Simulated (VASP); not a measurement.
W: single point with LDA

The system is W.

```
W
1.0
     0.00000    1.98627    1.98627
     1.98627    0.00000    1.98627
     1.98627    1.98627    0.00000
W
1
Direct
  0.00000 0.00000 0.00000
```

This isn't the form of W at room conditions, which is bcc.

```json
{
  "Program": "VASP 6.6.1",
  "Task": "single point",
  "Functional": "LDA",
  "Potentials or basis": "VASP PAW LDA potentials, release 64 (W_sv)",
  "Cutoff": "500 eV",
  "k mesh": "18 × 18 × 18",
  "Occupations": "gaussian, width 0.1 eV",
  "Spin": "no spin polarisation",
  "Dipole correction": "no",
  "Further INCAR settings": "ALGO = Normal; EDIFF = 1e-06; NBANDS = 13"
}
```

```
Pressure               : 1.9 GPa
Band gap on the k mesh : zero (bands 7 and 8 overlap by 4.11 eV)
```

Levels at points of the mesh, in eV from the Fermi level:
| k point | band 5 | band 6 | band 7 | band 8 | band 9 | band 10 |
| --- | --- | --- | --- | --- | --- | --- |
| (0.00, 0.00, 0.00) | -9.11 | -0.62 | -0.62 | -0.62 | 2.68 | 2.68 |
| (0.50, 0.00, 0.00) | -5.80 | -0.88 | -0.88 | 0.96 | 5.36 | 5.36 |
| (0.50, 0.50, 0.00) | -5.79 | -4.79 | 3.49 | 5.30 | 6.16 | 6.16 |

It took 23 s on 1 thread of Intel(R) Xeon(R) Processor (Emerald Rapids), on a shared host, peak memory 0.15 GiB.

Caveat: spin-orbit coupling is left out, which moves the levels of the heavy elements.
